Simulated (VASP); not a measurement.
Crystal: Ag.

```xyz
1
Lattice="0.0000 2.0427 2.0427 2.0427 0.0000 2.0427 2.0427 2.0427 0.0000" Properties=species:S:1:pos:R:3 pbc="T T T"
Ag    0.0000    0.0000    0.0000
```

```yaml
Program: VASP 6.6.1
Task: relaxation of cell and atoms
Functional: PBEsol
Potentials_or_basis: VASP PAW PBE potentials, release 64 (Ag)
Cutoff: 500 eV
k_mesh: 7 × 7 × 7
Occupations: gaussian, width 0.1 eV
Spin: no spin polarisation
```

At the start: pressure -3.1 GPa; volume 17.05 Å³/atom.

Where does the relaxation end?

Over 3 steps the energy falls by 4.8 meV/atom and the volume is 16.58 Å³/atom (-2.8 %); space group Fm-3m (No. 225, to 0.1 Å) before and after.

The path:
| step | energy change (eV) | largest force (eV/Å) | pressure (GPa) | volume (Å³) |
| --- | --- | --- | --- | --- |
| 1 | 0.0000 | 0.0000 | -3.12 | 17.05 |
| 2 | -0.0022 | 0.0000 | 2.58 | 16.24 |
| 3 | -0.0048 | 0.0000 | 0.00 | 16.58 |

Final structure:
```yaml
crystal:
  lattice:
    - [0.00000, 2.02369, 2.02369]
    - [2.02369, 0.00000, 2.02369]
    - [2.02369, 2.02369, 0.00000]
  atoms:
    - { symbol: Ag, position: [0.00000, 0.00000, 0.00000] }
```

Caveat: the k points lie up to 0.38 Å⁻¹ apart in the final cell, too coarse for converged energies and pressures of a metal; the PAW data sets were made with another functional, which shifts forces and pressure a little.

Cost: the PBEsol cell relaxation behind this needed 12 s (wall time) on one MPI rank of AMD EPYC 7R13 (Zen 3). Command: `mpirun -np 1 vasp_std > vasp.out`. The host was shared with other jobs.
